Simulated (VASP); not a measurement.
# CoW3 (Fm-3m) in VASP: a series of runs

The runs below take CoW3 through single point, with PBEsol, r2SCAN.

Everything below comes from runs of VASP 6.6.1. Logs are shortened: lines on timing, memory, paths and dates and some standing lists are left out, and cuts for length are marked.

## 1. The cell of the first run

Symmetry: Fm-3m, No. 225, cubic system. The conventional cell has a = 6.225 Å, b = 6.225 Å, c = 6.225 Å, α = 90.00°, β = 90.00°, γ = 90.00°. W (site symmetry -43m) has 10 W at 2.70 to 3.11 Å and 4 Co at 2.70 Å within 3.6 Å. Within 3.6 Å of W (site symmetry m-3m) lie 8 W at 2.70 Å and 6 Co at 3.11 Å. Co (site symmetry m-3m) has 14 W at 2.70 to 3.11 Å within 3.6 Å.

## 2. Single point, PBEsol, collinear spin, ferromagnetic start

Input file INCAR:

```
SYSTEM = CoW3
PREC = Accurate
ENCUT = 520
EDIFF = 1E-7
ISMEAR = 0
SIGMA = 0.1
LREAL = .FALSE.
LASPH = .TRUE.
NELM = 150
ALGO = Normal
ISIF = 2
LWAVE = .FALSE.
LCHARG = .TRUE.
ISPIN = 2
MAGMOM = 0 0 0 2
LORBIT = 11
LMAXMIX = 4
GGA = PS
LELF = .TRUE.
LVHAR = .TRUE.
NBANDS = 38
```

Input file KPOINTS:

```
regular mesh
0
G
  12 12 12
  0 0 0
```

Input file POSCAR:

```
CoW3
1.0
    0.0000000000      3.1125110669      3.1125110669
    3.1125110669      0.0000000000      3.1125110669
    3.1125110669      3.1125110669      0.0000000000
W Co
3 1
Direct
    0.2500000000      0.2500000000      0.2500000000
    0.7500000000      0.7500000000      0.7500000000
    0.5000000000      0.5000000000      0.5000000000
    0.0000000000      0.0000000000      0.0000000000
```

Potentials or basis: VASP PAW PBE potentials, release 64 (W_sv, Co).

The run is started by

```console
cat potpaw_PBE.64/W_sv/POTCAR potpaw_PBE.64/Co/POTCAR > POTCAR
mpirun -np 1 vasp_std > vasp.out
```

OUTCAR:

```text
SYSTEM = CoW3
   PREC = Accurate
   ENCUT = 520
   EDIFF = 1E-7
   ISMEAR = 0
   LREAL = .FALSE.
   LASPH = .TRUE.
   NELM = 150
   ISIF = 2
   ISPIN = 2
   LORBIT = 11
   GGA = PS

 ion  position               nearest neighbor table
   1  0.250  0.250  0.250-   4 2.70   4 2.70   4 2.70   3 2.70   4 2.70   3 2.70   3 2.70   3 2.70
                             2 3.11   2 3.11   2 3.11   2 3.11   2 3.11   2 3.11
   2  0.750  0.750  0.750-   3 2.70   3 2.70   3 2.70   3 2.70   4 2.70   4 2.70   4 2.70   4 2.70
                             1 3.11   1 3.11   1 3.11   1 3.11   1 3.11   1 3.11
   3  0.500  0.500  0.500-   1 2.70   1 2.70   1 2.70   1 2.70   2 2.70   2 2.70   2 2.70   2 2.70
                             4 3.11   4 3.11   4 3.11   4 3.11   4 3.11   4 3.11
   4  0.000  0.000  0.000-   2 2.70   2 2.70   2 2.70   1 2.70   2 2.70   1 2.70   1 2.70   1 2.70
                             3 3.11   3 3.11   3 3.11   3 3.11   3 3.11   3 3.11

  LATTYP: Found a face centered cubic cell.
 ALAT       =     6.2250221338

  Lattice vectors:

 A1 = (   0.0000000000,   3.1125110669,   3.1125110669)
 A2 = (   3.1125110669,   0.0000000000,   3.1125110669)
 A3 = (   3.1125110669,   3.1125110669,   0.0000000000)

Analysis of symmetry for initial positions (statically):
=====================================================================
 Subroutine PRICEL returns:
 Original cell was already a primitive cell.

 Routine SETGRP: Setting up the symmetry group for a
 face centered cubic supercell.

 Subroutine GETGRP returns: Found 48 space group operations
 (whereof 48 operations were pure point group operations)
 out of a pool of 48 trial point group operations.

The static configuration has the point symmetry O_h .

Analysis of symmetry for dynamics (positions and initial velocities):
=====================================================================
 Subroutine PRICEL returns:
 Original cell was already a primitive cell.

 Routine SETGRP: Setting up the symmetry group for a
 face centered cubic supercell.

 Subroutine GETGRP returns: Found 48 space group operations
 (whereof 48 operations were pure point group operations)
 out of a pool of 48 trial point group operations.

The dynamic configuration has the point symmetry O_h .

Analysis of structural, dynamic, and magnetic symmetry:
=====================================================================
 Subroutine PRICEL returns:
 Original cell was already a primitive cell.

 Routine SETGRP: Setting up the symmetry group for a
 face centered cubic supercell.

 Subroutine GETGRP returns: Found 48 space group operations
 (whereof 48 operations were pure point group operations)
 out of a pool of 48 trial point group operations.

The overall configuration has the point symmetry O_h .

 Subroutine INISYM returns: Found 48 space group operations
 (whereof 48 operations are pure point group operations),
 and found     1 'primitive' translations

----------------------------------------------------------------------------------------

                                     Primitive cell

  volume of cell :      60.3063

  direct lattice vectors                    reciprocal lattice vectors
     0.000000000  3.112511067  3.112511067    -0.160641999  0.160641999  0.160641999
     3.112511067  0.000000000  3.112511067     0.160641999 -0.160641999  0.160641999
     3.112511067  3.112511067  0.000000000     0.160641999  0.160641999 -0.160641999

  length of vectors
     4.401755364  4.401755364  4.401755364     0.278240104  0.278240104  0.278240104

  position of ions in fractional coordinates (direct lattice)
     0.250000000  0.250000000  0.250000000
     0.750000000  0.750000000  0.750000000
     0.500000000  0.500000000  0.500000000
     0.000000000  0.000000000  0.000000000

  ion indices of the primitive-cell ions
   primitive index   ion index
                 1           1
                 2           2
                 3           3
                 4           4

----------------------------------------------------------------------------------------

 KPOINTS: regular mesh

Automatic generation of k-mesh.
 Grid dimensions read from file:
 generate k-points for:   12   12   12

 Generating k-lattice:

  Cartesian coordinates                     Fractional coordinates (reciprocal lattice)
    -0.013386833  0.013386833  0.013386833     0.083333333  0.000000000  0.000000000
     0.013386833 -0.013386833  0.013386833     0.000000000  0.083333333  0.000000000
     0.013386833  0.013386833 -0.013386833     0.000000000  0.000000000  0.083333333

  Length of vectors
     0.023186675  0.023186675  0.023186675

  Shift w.r.t. Gamma in fractional coordinates (k-lattice)
     0.000000000  0.000000000  0.000000000

 Subroutine IBZKPT returns following result:
 ===========================================

 Found     72 irreducible k-points:

 Following reciprocal coordinates:
            Coordinates               Weight
[... 71 lines left out ...]
  ext. energy  EPLUGINS =         0.00000000
  ---------------------------------------------------
  free energy    TOTEN  =       -48.08987402 eV

  energy without entropy =      -48.06641022  energy(sigma->0) =      -48.07814212

 E-fermi :  10.6031     XC(G=0): -13.5361

 val. band max:       10.6018606168   @ k =  -0.4167   0.3333   0.0000
 cond. band min:      10.6127619980   @ k =  -0.3333   0.2500   0.0833
 fundamental gap:      0.0109013812
 Fermi energy:        10.6031132938

 spin component 1

 k-point     1 :       0.0000    0.0000    0.0000
  band No.  band energies     occupation
      1     -63.6009      1.00000
      2     -63.5471      1.00000
      3     -63.0827      1.00000
      4     -27.9188      1.00000
      5     -27.9188      1.00000
      6     -27.9188      1.00000
[... 29 lines left out ...]
     36      18.5490      0.00000
     37      18.5490      0.00000

 k-point     2 :       0.0833    0.0000    0.0000
  band No.  band energies     occupation
      1     -63.5994      1.00000
      2     -63.5477      1.00000
      3     -63.0837      1.00000
      4     -27.9707      1.00000
      5     -27.9457      1.00000
      6     -27.9457      1.00000
[... 29 lines left out ...]
     36      18.6661      0.00000
     37      18.6661      0.00000
[... 838 lines left out ...]
     36      17.9668      0.00000
     37      19.3489      0.00000

 k-point    24 :      -0.4167    0.1667    0.0000
  band No.  band energies     occupation
      1     -63.5681      1.00000
      2     -63.5632      1.00000
      3     -63.1002      1.00000
      4     -28.1007      1.00000
      5     -28.0941      1.00000
      6     -27.9945      1.00000
[... 29 lines left out ...]
     36      17.9128      0.00000
     37      19.3309      0.00000

 [... further k-points ...]

 spin component 2

 k-point     1 :       0.0000    0.0000    0.0000
  band No.  band energies     occupation
      1     -63.5449      1.00000
      2     -63.4891      1.00000
      3     -63.0728      1.00000
      4     -27.8643      1.00000
      5     -27.8643      1.00000
      6     -27.8643      1.00000
[... 29 lines left out ...]
     36      18.6270      0.00000
     37      18.6270      0.00000

 k-point     2 :       0.0833    0.0000    0.0000
  band No.  band energies     occupation
      1     -63.5433      1.00000
      2     -63.4897      1.00000
      3     -63.0740      1.00000
      4     -27.9094      1.00000
      5     -27.8871      1.00000
      6     -27.8871      1.00000
[... 29 lines left out ...]
     36      18.7493      0.00000
     37      18.7493      0.00000
[... 838 lines left out ...]
     36      18.0951      0.00000
     37      19.5123      0.00000

 k-point    24 :      -0.4167    0.1667    0.0000
  band No.  band energies     occupation
      1     -63.5105      1.00000
      2     -63.5051      1.00000
      3     -63.0920      1.00000
      4     -28.0435      1.00000
      5     -28.0343      1.00000
      6     -27.9364      1.00000
[... 29 lines left out ...]
     36      18.0362      0.00000
     37      19.5045      0.00000

 [... further k-points ...]

 [bands above 37 left out]

------------------------ aborting loop because EDIFF is reached ----------------------------------------

  FORCE on cell =-STRESS in cart. coord.  units (eV):
  Direction    XX          YY          ZZ          XY          YZ          ZX
  --------------------------------------------------------------------------------------
  -------------------------------------------------------------------------------------
  Total       -3.7802811     -3.7802811     -3.7802811     -0.0000000     -0.0000000      0.0000000
  in kB     -100.4319658   -100.4319658   -100.4319658     -0.0000000     -0.0000000      0.0000000
  external PRESSURE =    -100.4319658 kB  Pullay stress =       0.0000000 kB

 VOLUME and BASIS-vectors are now :
 -----------------------------------------------------------------------------
  energy-cutoff  :      520.00
  volume of cell :       60.31
      direct lattice vectors                 reciprocal lattice vectors
     0.000000000  3.112511067  3.112511067    -0.160641999  0.160641999  0.160641999
     3.112511067  0.000000000  3.112511067     0.160641999 -0.160641999  0.160641999
     3.112511067  3.112511067  0.000000000     0.160641999  0.160641999 -0.160641999

 POSITION                                       TOTAL-FORCE (eV/Angst)
 -----------------------------------------------------------------------------------
      1.55626      1.55626      1.55626        -0.000000     -0.000000      0.000000
      4.66877      4.66877      4.66877         0.000000      0.000000     -0.000000
      3.11251      3.11251      3.11251        -0.000000      0.000000     -0.000000
      0.00000      0.00000      0.00000        -0.000000      0.000000     -0.000000
 -----------------------------------------------------------------------------------
    total drift:                                0.000000      0.000000      0.000000

  FREE ENERGIE OF THE ION-ELECTRON SYSTEM (eV)
  ---------------------------------------------------
  free  energy   TOTEN  =       -48.0898740153 eV

  energy  without entropy=      -48.0664102220  energy(sigma->0) =      -48.07814212

 total charge

# of ion       s       p       d       tot
------------------------------------------
    1        2.397   6.315   3.280  11.992
    2        2.397   6.315   3.280  11.992
    3        2.448   6.303   3.467  12.218
    4        0.442   0.529   7.243   8.214
--------------------------------------------------
tot          7.684  19.461  17.270  44.416

 magnetization (x)

# of ion       s       p       d       tot
------------------------------------------
    1       -0.001  -0.000   0.123   0.121
    2       -0.001  -0.000   0.123   0.121
    3        0.009   0.009   0.008   0.027
    4        0.003   0.001   1.187   1.191
--------------------------------------------------
tot          0.010   0.010   1.441   1.461
```

It took 11 min on 1 thread of Intel Xeon Platinum 8259CL at 2.50GHz (Skylake/Cascade Lake), shared host; peak memory 0.4 GiB.

What came out:

* Free energy: -48.0899 eV
* Pressure: -10.0 GPa
* Net moment: 1.48 μB per cell
* Site moments: W +0.12, +0.03 (each value once); Co +1.19 μB
* Valence electrons inside the program's atomic spheres: W 11.99, 12.22 (each value once); Co 8.21

Levels at points of the mesh, in eV from the Fermi level:
Spin up:
```tsv
k point	band 24	band 25	band 26	band 27	band 28	band 29
(0.00, 0.00, 0.00)	-1.67	-1.28	-1.28	3.00	3.00	3.21
(0.50, 0.00, 0.00)	-2.91	-0.40	-0.40	0.64	0.64	0.89
(0.50, 0.50, 0.00)	-1.27	-0.64	-0.64	0.52	0.67	0.67
```
Spin down:
```tsv
k point	band 22	band 23	band 24	band 25	band 26	band 27	band 28	band 29
(0.00, 0.00, 0.00)	-1.38	-1.38	-1.38	0.12	0.12	3.05	3.05	3.44
(0.50, 0.00, 0.00)	-2.69	-2.41	-2.41	0.47	0.47	1.03	1.03	1.34
(0.50, 0.50, 0.00)	-1.12	-0.59	-0.59	-0.54	0.09	0.73	0.73	1.11
```

Caveat: the cell stands under tension; the PAW data sets were made with another functional, which shifts forces and pressure a little; spin-orbit coupling is left out, which moves the levels of the heavy elements.

## 3. Single point, PBEsol

This run uses another cell than the first one, of 14.50 Å³/atom.

Input file INCAR:

```
SYSTEM = CoW3
PREC = Accurate
ENCUT = 520
EDIFF = 1E-6
ISMEAR = 0
SIGMA = 0.1
LREAL = .False.
LASPH = .True.
NELM = 80
ALGO = Fast
ISIF = 2
LWAVE = .False.
LCHARG = .True.
GGA = PS
LELF = .True.
LVHAR = .True.
NBANDS = 34
```

Input file KPOINTS:

```
regular mesh
0
Gamma
  12 12 12
  0 0 0
```

Input file POSCAR:

```
CoW3
1.0
    0.0000000000      3.0720842694      3.0720842694
    3.0720842694      0.0000000000      3.0720842694
    3.0720842694      3.0720842694      0.0000000000
W Co
3 1
Direct
    0.2500000000      0.2500000000      0.2500000000
    0.7500000000      0.7500000000      0.7500000000
    0.5000000000      0.5000000000      0.5000000000
    0.0000000000      0.0000000000      0.0000000000
```

Potentials or basis: VASP PAW PBE potentials, release 64 (W_sv, Co).

The run is started by

```console
cat potpaw_PBE.64/W_sv/POTCAR potpaw_PBE.64/Co/POTCAR > POTCAR
mpirun -np 1 vasp_std > vasp.out
```

It took 97 s on 1 thread of Intel Xeon Platinum 8488C (Sapphire Rapids), shared host; peak memory 0.26 GiB.

Results (log left out):

| Property | Result |
| --- | --- |
| Free energy | -48.0908 eV |
| Pressure | -0.9 GPa |
| Band gap on the k mesh | zero (an odd number of electrons rules out a gap without spin polarisation) |

Levels at points of the mesh, in eV from the Fermi level:
```csv
k point,band 23,band 24,band 25,band 26,band 27,band 28,band 29,band 30
"(0.00, 0.00, 0.00)",-1.51,-1.51,-0.31,-0.31,3.19,3.19,3.59,3.59
"(0.50, 0.00, 0.00)",-2.64,-2.64,0.20,0.20,0.99,0.99,1.35,2.83
"(0.50, 0.50, 0.00)",-0.71,-0.62,-0.62,-0.31,0.88,0.88,0.94,1.83
```

Caveat: the PAW data sets were made with another functional, which shifts forces and pressure a little; spin-orbit coupling is left out, which moves the levels of the heavy elements; the run has no spin polarisation.

## 4. Single point, PBEsol, collinear spin, ferromagnetic start

This run uses another cell than the first one, of 14.56 Å³/atom.

Input file INCAR:

```
PREC = Accurate
ENCUT = 520
EDIFF = 1E-7
ISMEAR = 0
SIGMA = 0.1
LREAL = False
LASPH = True
NELM = 150
ALGO = Fast
ISIF = 2
LWAVE = False
LCHARG = True
ISPIN = 2
MAGMOM = 0 0 0 2
LORBIT = 11
LMAXMIX = 4
GGA = PS
LELF = True
LVHAR = True
NBANDS = 38
```

Input file KPOINTS:

```
Automatic mesh
0
Gamma
  6 6 6
```

Input file POSCAR:

```
CoW3
1.0
    0.0000000000      3.0767554381      3.0767554381
    3.0767554381      0.0000000000      3.0767554381
    3.0767554381      3.0767554381      0.0000000000
W Co
3 1
Direct
    0.2500000000      0.2500000000      0.2500000000
    0.7500000000      0.7500000000      0.7500000000
    0.5000000000      0.5000000000      0.5000000000
    0.0000000000      0.0000000000      0.0000000000
```

The run is started by

```console
cat potpaw_PBE.64/W_sv/POTCAR potpaw_PBE.64/Co/POTCAR > POTCAR
mpirun -np 1 vasp_std > vasp.out
```

Run time: 67 s. Hardware: 1 thread of Intel Xeon Platinum 8488C (Sapphire Rapids), shared host; peak memory 0.23 GiB.

It converged, with:

```yaml
Free_energy: -48.1637 eV
Pressure: -0.5 GPa
Net_moment: 1.60 μB per cell
Site_moments: W +0.16, +0.05 (each value once); Co +1.20 μB
Valence_electrons_inside_the_program's_atomic_spheres: W 12.07, 12.30 (each value once); Co 8.29
```

Levels at points of the mesh, in eV from the Fermi level:
Spin up:
```tsv
k point	band 24	band 25	band 26	band 27	band 28	band 29
(0.00, 0.00, 0.00)	-1.74	-1.30	-1.30	3.12	3.12	3.37
(0.50, 0.00, 0.00)	-3.05	-0.39	-0.39	0.67	0.67	0.97
(0.50, 0.50, 0.00)	-1.25	-0.69	-0.69	0.52	0.77	0.77
```
Spin down:
```tsv
k point	band 21	band 22	band 23	band 24	band 25	band 26	band 27	band 28	band 29	band 30
(0.00, 0.00, 0.00)	-2.52	-1.43	-1.43	-1.43	0.11	0.11	3.19	3.19	3.62	3.62
(0.50, 0.00, 0.00)	-2.80	-2.80	-2.52	-2.52	0.49	0.49	1.09	1.09	1.45	2.85
(0.50, 0.50, 0.00)	-1.16	-1.16	-0.62	-0.62	-0.56	0.09	0.85	0.85	1.15	1.85
```

Caveat: the PAW data sets were made with another functional, which shifts forces and pressure a little; spin-orbit coupling is left out, which moves the levels of the heavy elements.

## 5. Single point, r2SCAN

This run uses another cell than the first one, of 14.50 Å³/atom.

Input file POSCAR:

```
CoW3
1.0
    0.0000000000      3.0720842694      3.0720842694
    3.0720842694      0.0000000000      3.0720842694
    3.0720842694      3.0720842694      0.0000000000
W Co
3 1
Direct
    0.2500000000      0.2500000000      0.2500000000
    0.7500000000      0.7500000000      0.7500000000
    0.5000000000      0.5000000000      0.5000000000
    0.0000000000      0.0000000000      0.0000000000
```

Input file INCAR.step1:

```
PREC = Accurate
ENCUT = 520
ISMEAR = 0
SIGMA = 0.1
LREAL = F
LASPH = T
NELM = 100
NBANDS = 34
GGA = PE
ALGO = Normal
EDIFF = 1E-4
LWAVE = T
LCHARG = F
```

Input file INCAR.step2:

```
PREC = Accurate
ENCUT = 520
EDIFF = 1E-6
ISMEAR = 0
SIGMA = 0.1
LREAL = F
LASPH = T
NELM = 100
ALGO = Normal
ISIF = 2
LWAVE = F
LCHARG = F
METAGGA = R2SCAN
LMIXTAU = T
NBANDS = 34
ISTART = 1
```

Input file KPOINTS:

```
regular mesh
0
Gamma
  12 12 12
```

The run is started by

```console
cat potpaw_PBE.64/W_sv/POTCAR potpaw_PBE.64/Co/POTCAR > POTCAR
cp INCAR.step1 INCAR
mpirun -np 1 vasp_std > vasp.out
cp INCAR.step2 INCAR
mpirun -np 1 vasp_std > vasp.out
```

It took 4.4 min on 1 thread of Intel Xeon Platinum 8488C (Sapphire Rapids), shared host; peak memory 0.27 GiB.

It converged, with:

```yaml
Free_energy: -165.7704 eV
Pressure: 3.3 GPa
Band_gap_on_the_k_mesh: zero (an odd number of electrons rules out a gap without spin polarisation)
```

Levels at points of the mesh, in eV from the Fermi level:
| k point | band 24 | band 25 | band 26 | band 27 | band 28 | band 29 |
| --- | --- | --- | --- | --- | --- | --- |
| (0.00, 0.00, 0.00) | -1.56 | -0.33 | -0.33 | 3.55 | 3.55 | 3.71 |
| (0.50, 0.00, 0.00) | -2.70 | 0.21 | 0.21 | 1.05 | 1.05 | 1.42 |
| (0.50, 0.50, 0.00) | -0.64 | -0.64 | -0.33 | 0.75 | 0.75 | 1.12 |

Caveat: the cell stands under pressure; the PAW data sets were made with another functional, which shifts forces and pressure a little; spin-orbit coupling is left out, which moves the levels of the heavy elements; the run has no spin polarisation. Spin polarisation is off, so any magnetic state and its effect on volume and gap are missing.

## 6. Summary

```csv
level,spin,cell,k mesh,gap on the mesh (eV),pressure (GPa),moment (μB)
PBEsol,"collinear, ferromagnetic start","a = 4.402 Å, angles 60.0°, 4 atoms",12 × 12 × 12,none,-10.0,1.48
PBEsol,off,"a = 4.345 Å, angles 60.0°, 4 atoms",12 × 12 × 12,none,-0.9,-
PBEsol,"collinear, ferromagnetic start","a = 4.351 Å, angles 60.0°, 4 atoms",6 × 6 × 6,none,-0.5,1.60
r2SCAN,off,"a = 4.345 Å, angles 60.0°, 4 atoms",12 × 12 × 12,none,3.3,-
```

Alike in all rows: task single point; potentials or basis VASP PAW PBE potentials, release 64 (W_sv, Co); cutoff (eV) 520; smearing gaussian 0.1 eV.

Caveats: the PAW data sets were made with another functional, which shifts forces and pressure a little; spin-orbit coupling is left out, which moves the levels of the heavy elements; the cell stands under tension (at least some runs); the cell stands under pressure (at least some runs).

Total energies depend on the potentials used, so only differences within one code and one set of settings carry meaning.

The gap in the log of VASP goes by the Fermi energy; the results here count the filled bands.